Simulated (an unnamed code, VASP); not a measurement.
Hf4F3 in VASP and in the unnamed code

The input INCAR:

```
PREC = Accurate
ENCUT = 600
EDIFF = 1E-7
ISMEAR = 0
SIGMA = 0.2
LREAL = False
LASPH = True
NELM = 100
ALGO = Normal
ISIF = 3
LWAVE = False
LCHARG = False
GGA = PE
IBRION = 2
NSW = 36
EDIFFG = -0.08
```

The input KPOINTS:

```
Automatic mesh
0
Gamma
  4 4 3
```

POSCAR

```
Hf4F3
1.0
    4.7341206400      0.0000000000      0.0000000000
    0.0000000000      4.7341206400      0.0000000000
    0.0000000000      0.0000000000      4.8998823500
Hf F
4 3
Direct
    0.2554910200      0.2554910200      0.2597206200
    0.7445089800      0.7445089800      0.2597206200
    0.7445089800      0.2554910200      0.7402793800
    0.2554910200      0.7445089800      0.7402793800
    0.0000000000      0.0000000000      0.0000000000
    0.0000000000      0.0000000000      0.5000000000
    0.5000000000      0.5000000000      0.0000000000
```

Input for the unnamed code:

```yaml
crystal:
  lattice:
    - [4.73412064, 0.0, 0.0]
    - [0.0, 4.73412064, 0.0]
    - [0.0, 0.0, 4.89988235]
  atoms:
    - { symbol: Hf, position: [0.25549102, 0.25549102, 0.25972062] }
    - { symbol: Hf, position: [0.74450898, 0.74450898, 0.25972062] }
    - { symbol: Hf, position: [0.74450898, 0.25549102, 0.74027938] }
    - { symbol: Hf, position: [0.25549102, 0.74450898, 0.74027938] }
    - { symbol: F, position: [0.0, 0.0, 0.0] }
    - { symbol: F, position: [0.0, 0.0, 0.5] }
    - { symbol: F, position: [0.5, 0.5, 0.0] }
basis:
  ecutwfc: 420
kpoints:
  mp_grid: { grid: [4, 4, 3] }
hamiltonian:
  xc: pbe
scf:
  occupations: { method: gaussian, width: 0.2 }
  lower_state_search: "off"
output:
  forces: true
  stress: true
  eigenvalues: true
relax:
  adjacent_minimum: "off"
  f_tol: 0.08
  max_steps: 16
  cell: { stress_tol: 0.8 }
```

Change from the starting cell: species swapped into the Ti4H3 type (P-42m, No. 111).

Alike in both runs: task relaxation of cell and atoms; functional PBE; k mesh 4 × 4 × 3; occupations gaussian, width 0.2 eV; no spin polarisation.

```csv
,VASP,unnamed code
version,VASP 6.6.1,unnamed code
potentials or method,"VASP PAW PBE potentials, release 64 (Hf_pv, F)","scalar-relativistic, plane waves, PAW"
plane-wave cutoff (eV),600,420
valence electrons in the cell,61,125
```

The unnamed code gave:

| Item | Value |
| --- | --- |
| gap on the k mesh at the Fermi level, each at its own relaxed structure (eV) | none |
| relaxed volume (Å³/atom) | 17.42 |
| relaxed length of the cell vector where the two differ most in proportion (Å) | 4.878 |

Problem. What did VASP give for the same quantities?

Solution. gap on the k mesh at the Fermi level, each at its own relaxed structure (eV): none; relaxed volume (Å³/atom): 17.25; relaxed length of the cell vector where the two differ most in proportion (Å): 4.858.

A gap of «none» marks a metal or a gap that the smearing closes. VASP's potentials hold 61 valence electrons a cell and the unnamed code's 125, so a difference there can come from the potentials and not from the codes.

The k mesh is coarse, so the values compare programs but aren't converged. Spin-orbit coupling is off throughout.

How long it took:

|  | VASP | unnamed code |
| --- | --- | --- |
| wall time | not given | 25 s |
| run on | 1 core | 1 thread |
| processor | Intel Xeon 6975P-C (Granite Rapids) | AMD EPYC 9R45 (Zen 5) |
| launch command | `mpirun -np 1 vasp_std > vasp.out` | `dft run input.yaml --threads 1 --pin off --max-ram 2560MiB --backend cpu --events-out ev --progress --plain --runs-dir out` |

Each run was timed once on a host shared with other jobs, which can slow it. The unnamed code's time covers its whole relaxation, of 7 steps. The unnamed code was a development build.
